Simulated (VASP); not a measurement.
A run of VASP 6.6.1:

Contents of INCAR:

```
SYSTEM = BaTiO3
PREC = Accurate ; ENCUT = 600
EDIFF = 1E-6 ; ISMEAR = 0
SIGMA = 0.01 ; LREAL = .FALSE.
LASPH = .TRUE. ; NELM = 120
ALGO = Normal ; ISIF = 2
LWAVE = .FALSE. ; LCHARG = .FALSE.
GGA = PE ; NBANDS = 28
GGA_COMPAT = .FALSE.
```

File KPOINTS:

```
Automatic mesh
0
G
  6 6 6
  0 0 0
```

The input POSCAR:

```
BaTiO3
1.0
    3.9372615866      0.0000000000      0.0000000000
    0.0000000000      3.9372615866      0.0000000000
    0.0000000000      0.0000000000      3.9372615866
Ba Ti O
1 1 3
Direct
    0.0000000000      0.0000000000      0.0000000000
    0.5000000000      0.5000000000      0.5000000000
    0.5000000000      0.5000000000      0.0000000000
    0.5000000000      0.0000000000      0.5000000000
    0.0000000000      0.5000000000      0.5000000000
```

Potentials or basis: VASP PAW PBE potentials, release 64 (Ba_sv, Ti_sv, O).

Command:

```sh
$ cat potpaw_PBE.64/Ba_sv/POTCAR potpaw_PBE.64/Ti_sv/POTCAR potpaw_PBE.64/O/POTCAR > POTCAR
$ mpirun -np 1 vasp_std > vasp.out
```

Hardware: 1 thread of Intel(R) Xeon(R) Processor (Emerald Rapids) (shared host).

Question: How long does it take, and how much memory?

Answer: It took 46 s on 1 thread of Intel(R) Xeon(R) Processor (Emerald Rapids), with other jobs on the host, peak memory 0.2 GiB. Counts: scf iterations 16, k points 20.
